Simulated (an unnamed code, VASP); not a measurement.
**Two plane-wave programs on Na**

```
Na
1.0
     3.62098    0.00000    0.00000
    -1.81049    3.13586    0.00000
     0.00000    0.00000    5.89817
Na
2
Direct
  0.14002 0.66667 0.22537
  0.85998 0.33333 0.77463
```

Change from the starting cell: mode 4 frozen in at -0.700 Å and mode 6 at -0.145 Å (largest displacements).

Alike in both runs: task single point; functional LDA; k mesh 15 × 15 × 8; occupations gaussian, width 0.15 eV; no spin polarisation.

|  | VASP | unnamed code |
| --- | --- | --- |
| version | VASP 6.6.1 | unnamed code |
| potentials or method | VASP PAW LDA potentials, release 64 (Na_pv) | scalar-relativistic, plane waves, PAW |
| plane-wave cutoff (eV) | 520 | 520 |
| valence electrons in the cell | 14 | 18 |

The unnamed code gave:

```
gap on the k mesh at the Fermi level (eV)                     : none
pressure (GPa)                                                : 0.3
traceless stress, the component that is largest in VASP (GPa) : 1.28
rms of the force components (eV/Å)                            : 0.228
```

Q: What did VASP give for the same quantities?

A: gap on the k mesh at the Fermi level (eV): none; pressure (GPa): 0.5; traceless stress, the component that is largest in VASP (GPa): 1.29; rms of the force components (eV/Å): 0.229.

LDA's correlation is that of Perdew and Zunger in VASP and of Perdew and Wang (1992) in the unnamed code. Atom by atom the forces differ by 0.001 eV/Å (rms over components). A gap of «none» marks a metal or a gap that the smearing closes. VASP's potentials hold 14 valence electrons a cell and the unnamed code's 18, so a difference there can come from the potentials and not from the codes.

Cost of the runs:

- unnamed code: 70 s of wall time on 1 thread of an Arm Neoverse N1, started by `dft run input.yaml --threads 1 --pin off --max-ram 2048MiB --backend cpu --events-out ev --progress --plain --runs-dir out`.

Each run was timed once on a shared host, so it is rough. A time includes anything else that the run computed. The unnamed code was a development build. These times show the scale of the cost.
